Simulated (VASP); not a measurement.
# Sb in VASP: single point with PBE+D3(BJ)

Aim: the single point of Sb with PBE+D3(BJ).

Program: VASP 6.6.1. These are calculated values, not measurements. Logs are shortened: lines on timing, memory, paths and dates and some standing lists are left out, and cuts for length are marked.

## Step 1: The cell of the first run

The cell holds a slab with vacuum, 2 atoms: a = 4.096 Å, b = 4.096 Å, c = 26.870 Å, α = 90.00°, β = 90.00°, γ = 120.00°.

## Step 2: Single point, PBE+D3(BJ)

INCAR

```
SYSTEM = Sb
  PREC = Accurate
  ENCUT = 400
  EDIFF = 1E-6
  ISMEAR = 0
  SIGMA = 0.04
  LREAL = .FALSE.
  LASPH = .TRUE.
  NELM = 120
  ALGO = Normal
  ISIF = 2
  LWAVE = .FALSE.
  LCHARG = .FALSE.
  LDIPOL = .TRUE.
  IDIPOL = 3
  DIPOL = 0.5 0.5 0.296
  GGA = PE
  IVDW = 12
  NBANDS = 22
  GGA_COMPAT = .FALSE.
  NELMDL = -8
```

KPOINTS

```
regular mesh
0
G
  12 12 1
  0 0 0
```

POSCAR

```
Sb
1.0
    4.0960309279      0.0000000000      0.0000000000
   -2.0480154639      3.5472668382      0.0000000000
    0.0000000000      0.0000000000     26.8700000000
Sb
2
Direct
    0.3333333333      0.6666666667      0.2655209558
    0.6666666667      0.3333333333      0.3265988425
```

Potentials or basis: VASP PAW PBE potentials, release 64 (Sb_d_GW).

Command:

```bash
cat potpaw_PBE.64/Sb_d_GW/POTCAR > POTCAR
mpirun -np 1 vasp_std > vasp.out
```

OUTCAR:

```text
SYSTEM = Sb
   PREC = Accurate
   ENCUT = 400
   EDIFF = 1E-6
   ISMEAR = 0
   LREAL = .FALSE.
   LASPH = .TRUE.
   NELM = 120
   ISIF = 2
   GGA = PE
   IVDW = 12
   NELMDL = -8
 IVDW          = 12

 ion  position               nearest neighbor table
   1  0.333  0.667  0.266-   2 2.88   2 2.88   2 2.88
   2  0.667  0.333  0.327-   1 2.88   1 2.88   1 2.88

  LATTYP: Found a hexagonal cell.
 ALAT       =     4.0960309279
 C/A-ratio  =     6.5600090607

  Lattice vectors:

 A1 = (   4.0960309279,   0.0000000000,   0.0000000000)
 A2 = (  -2.0480154639,   3.5472668382,   0.0000000000)
 A3 = (   0.0000000000,   0.0000000000,  26.8700000000)

Analysis of symmetry for initial positions (statically):
=====================================================================
 Subroutine PRICEL returns:
 Original cell was already a primitive cell.

 Routine SETGRP: Setting up the symmetry group for a
 hexagonal supercell.

 Subroutine GETGRP returns: Found 12 space group operations
 (whereof  6 operations were pure point group operations)
 out of a pool of 24 trial point group operations.

The static configuration has the point symmetry C_3v.
 The point group associated with its full space group is D_3d.

Analysis of symmetry for dynamics (positions and initial velocities):
=====================================================================
 Subroutine PRICEL returns:
 Original cell was already a primitive cell.

 Routine SETGRP: Setting up the symmetry group for a
 hexagonal supercell.

 Subroutine GETGRP returns: Found 12 space group operations
 (whereof  6 operations were pure point group operations)
 out of a pool of 24 trial point group operations.

The dynamic configuration has the point symmetry C_3v.
 The point group associated with its full space group is D_3d.

 Subroutine INISYM returns: Found 12 space group operations
 (whereof  6 operations are pure point group operations),
 and found     1 'primitive' translations

----------------------------------------------------------------------------------------

                                     Primitive cell

  volume of cell :     390.4134

  direct lattice vectors                    reciprocal lattice vectors
     4.096030928  0.000000000  0.000000000     0.244138782  0.140953591  0.000000000
    -2.048015464  3.547266838  0.000000000     0.000000000  0.281907183  0.000000000
     0.000000000  0.000000000 26.870000000     0.000000000  0.000000000  0.037216226

  length of vectors
     4.096030928  4.096030928 26.870000000     0.281907183  0.281907183  0.037216226

  position of ions in fractional coordinates (direct lattice)
     0.333333333  0.666666667  0.265520956
     0.666666667  0.333333333  0.326598842

  ion indices of the primitive-cell ions
   primitive index   ion index
                 1           1
                 2           2

----------------------------------------------------------------------------------------

 KPOINTS: regular mesh

Automatic generation of k-mesh.
 Grid dimensions read from file:
 generate k-points for:   12   12    1

 Generating k-lattice:

  Cartesian coordinates                     Fractional coordinates (reciprocal lattice)
     0.020344898  0.011746133  0.000000000     0.083333333 -0.000000000  0.000000000
     0.000000000  0.023492265  0.000000000     0.000000000  0.083333333  0.000000000
     0.000000000  0.000000000  0.037216226     0.000000000  0.000000000  1.000000000

  Length of vectors
     0.023492265  0.023492265  0.037216226

  Shift w.r.t. Gamma in fractional coordinates (k-lattice)
     0.000000000  0.000000000  0.000000000

 Subroutine IBZKPT returns following result:
 ===========================================

 Found     19 irreducible k-points:

 Following reciprocal coordinates:
            Coordinates               Weight
  0.000000  0.000000  0.000000      1.000000
  0.083333  0.000000  0.000000      6.000000
  0.166667  0.000000  0.000000      6.000000
  0.250000  0.000000  0.000000      6.000000
  0.333333  0.000000  0.000000      6.000000
  0.416667  0.000000  0.000000      6.000000
[... 11 lines left out ...]
  0.333333  0.250000  0.000000     12.000000
  0.333333  0.333333  0.000000      2.000000
   k-points           NKPTS =     19   k-points in BZ     NKDIM =     19   number of bands    NBANDS=     22
   number of dos      NEDOS =    301   number of ions     NIONS =      2
   total plane-waves  NPLWV = 141120
   dimension x,y,z NGX =    28 NGY =   28 NGZ =  180
   dimension x,y,z NGXF=    56 NGYF=   56 NGZF=  360
   ions per type =               2
   NGX,Y,Z   is equivalent  to a cutoff of  11.36, 11.36, 11.14 a.u.
   NGXF,Y,Z  is equivalent  to a cutoff of  22.73, 22.73, 22.27 a.u.
 SYSTEM =  Sb
   PREC   = accura    normal or accurate (medium, high low for compatibility)
   ISTART =      0    job   : 0-new  1-cont  2-samecut
   ICHARG =      2    charge: 1-file 2-atom 10-const
   ISPIN  =      1    spin polarized calculation?
   LNONCOLLINEAR =      F non collinear calculations
   LSORBIT =      F    spin-orbit coupling
   LASPH  =      T    aspherical Exc in radial PAW
   ENCUT  =  400.0 eV  29.40 Ry    5.42 a.u.   6.68  6.68 43.82*2*pi/ulx,y,z
   NELM   =    120;   NELMIN=  2; NELMDL= -8     # of ELM steps
   EDIFF  = 0.1E-05   stopping-criterion for ELM
   LREAL  =      F    real-space projection
   EDIFFG = 0.1E-04   stopping-criterion for IOM
   NSW    =      0    number of steps for IOM
   IBRION =     -1    ionic relax: 0-MD 1-quasi-New 2-CG
   NFREE  =      0    steps in history (QN), initial steepest desc. (CG)
   ISIF   =      2    stress and relaxation
   ISYM   =      2    0-nonsym 1-usesym 2-fastsym
   POTIM  = 0.5000    time-step for ionic-motion
   TEBEG  =    0.0;   TEEND  =   0.0 temperature during run
   PSTRESS=    0.0 pullay stress
   NELECT =      30.0000    total number of electrons
   NUPDOWN=      -1.0000    fix difference up-down
   EMIN   =  10.00;   EMAX   =-10.00  energy-range for DOS
   EFERMI =   0.00;   METHOD = LEGACY
   ISMEAR =     0;   SIGMA  =   0.04  broadening in eV -4-tet -1-fermi 0-gaus
   EFERMI_NEDOS =   21; number of points for ismear=-14 and -15
   IALGO  =     38    algorithm
   IMIX   =      4    mixing-type and parameters
     AMIX     =   0.40;   BMIX     =  1.00
     AMIX_MAG =   1.60;   BMIX_MAG =  1.00
  volume/ion in A,a.u.               =     195.21      1317.32
  Fermi-wavevector in a.u.,A,eV,Ry     =   0.695996  1.315243  6.590812  0.484411
  Thomas-Fermi vector in A             =   1.778924
   LORBIT       =      0    0 simple, 1 ext, 2 COOP (PROOUT), +10 PAW based schemes
   GGA     = PE    functional components
   LHFCALC =     F    Hartree Fock is set to
   AEXX    =    0.0000 exact exchange contribution
   IVDW    =    12    specifies the selected vdW correction
   LEPSILON=     F    determine dielectric tensor
   LRPA    =     F    only Hartree local field effects (RPA)
 non-spin polarized calculation
 Gauss-broadening in eV      SIGMA  =   0.04
  energy-cutoff  :      400.00
  volume of cell :      390.41
 maximum number of plane-waves:      7145
 NGX is ok and might be reduce to    28

 dipolmoment           0.000000      0.000000     -0.000007 electrons x Angstroem

 number of electron      30.0000013 magnetization

 dipolmoment           0.000000      0.000000      0.000000 electrons x Angstroem

 Free energy of the ion-electron system (eV)
  ---------------------------------------------------
  ext. energy  EPLUGINS =         0.00000000
  ---------------------------------------------------
  free energy    TOTEN  =        -8.15159873 eV

  energy without entropy =       -8.15159873  energy(sigma->0) =       -8.15159873

 E-fermi :  -3.0959     XC(G=0):  -2.0729

 val. band max:       -3.3123866378   @ k =   0.0000   0.0000   0.0000
 cond. band min:      -2.0598139905   @ k =   0.3333   0.0000   0.0000
 fundamental gap:      1.2525726473
 Fermi energy:        -3.0958911554

 k-point     1 :       0.0000    0.0000    0.0000
  band No.  band energies     occupation
      1     -31.9136      2.00000
      2     -31.9136      2.00000
      3     -31.8401      2.00000
      4     -31.8401      2.00000
      5     -31.7941      2.00000
      6     -31.7307      2.00000
[... 14 lines left out ...]
     21       1.6328      0.00000
     22       1.9354      0.00000

 k-point     2 :       0.0833    0.0000    0.0000
  band No.  band energies     occupation
      1     -31.9132      2.00000
      2     -31.9100      2.00000
      3     -31.8396      2.00000
      4     -31.8379      2.00000
      5     -31.7931      2.00000
      6     -31.7323      2.00000
[... 14 lines left out ...]
     21       1.7157      0.00000
     22       2.0206      0.00000

 k-point     3 :       0.1667    0.0000    0.0000
  band No.  band energies     occupation
      1     -31.9118      2.00000
      2     -31.8996      2.00000
      3     -31.8383      2.00000
      4     -31.8312      2.00000
      5     -31.7900      2.00000
      6     -31.7369      2.00000
[... 14 lines left out ...]
     21       1.9547      0.00000
     22       2.2633      0.00000
[... 351 lines left out ...]
 k-point    18 :       0.3333    0.2500    0.0000
  band No.  band energies     occupation
      1     -31.9060      2.00000
      2     -31.8263      2.00000
      3     -31.8111      2.00000
      4     -31.7936      2.00000
      5     -31.7881      2.00000
      6     -31.7612      2.00000
[... 14 lines left out ...]
     21       3.7512      0.00000
     22       4.1894      0.00000

 k-point    19 :       0.3333    0.3333    0.0000
  band No.  band energies     occupation
      1     -31.9059      2.00000
      2     -31.8100      2.00000
      3     -31.8100      2.00000
      4     -31.8088      2.00000
      5     -31.7745      2.00000
      6     -31.7745      2.00000
[... 14 lines left out ...]
     21       4.0202      0.00000
     22       4.5588      0.00000

------------------------ aborting loop because EDIFF is reached ----------------------------------------

 vacuum level on the upper side and lower side of the slab       (xc-potential included)        -0.006        -0.006

 Edisp (eV)   -0.46667

 E8    (eV) :    -0.2323

  FORCE on cell =-STRESS in cart. coord.  units (eV):
  Direction    XX          YY          ZZ          XY          YZ          ZX
  --------------------------------------------------------------------------------------
  -------------------------------------------------------------------------------------
  Total      -0.38602    -0.38602    -0.13888    -0.00000     0.00000    -0.00000
  in kB      -1.58416    -1.58416    -0.56992    -0.00000     0.00000    -0.00000
  external pressure =       -1.25 kB  Pullay stress =        0.00 kB

 VOLUME and BASIS-vectors are now :
 -----------------------------------------------------------------------------
  energy-cutoff  :      400.00
  volume of cell :      390.41
      direct lattice vectors                 reciprocal lattice vectors
     4.096030928  0.000000000  0.000000000     0.244138782  0.140953591  0.000000000
    -2.048015464  3.547266838  0.000000000     0.000000000  0.281907183  0.000000000
     0.000000000  0.000000000 26.870000000     0.000000000  0.000000000  0.037216226

 POSITION                                       TOTAL-FORCE (eV/Angst)
 -----------------------------------------------------------------------------------
     -0.00000      2.36484      7.13455         0.000000      0.000000      0.006496
      2.04802      1.18242      8.77571        -0.000000     -0.000000     -0.006496
 -----------------------------------------------------------------------------------
    total drift:                               -0.000000     -0.000000     -0.000125

  FREE ENERGIE OF THE ION-ELECTRON SYSTEM (eV)
  ---------------------------------------------------
  free  energy   TOTEN  =        -8.6182705903 eV

  energy  without entropy=       -8.6182705903  energy(sigma->0) =       -8.61827059

 vacuum level on the upper side and lower side of the slab         1.461         1.461
```

It took 4.7 min on 1 thread of Intel Xeon Platinum 8259CL at 2.50GHz (Skylake/Cascade Lake), shared host; peak memory 0.43 GiB.

Results:

```
Free energy                : -8.6183 eV
Largest force              : 0.006 eV/Å
Band gap on the k mesh     : 1.25 eV (least direct gap 1.63 eV)
Dispersion energy per atom : -0.233 eV
```

Forces in eV/Å, atoms in the order of the input:
```
Sb   0.000  0.000  0.006
Sb   0.000  0.000 -0.006
```

Caveat: spin-orbit coupling is left out, which moves the levels of the heavy elements.
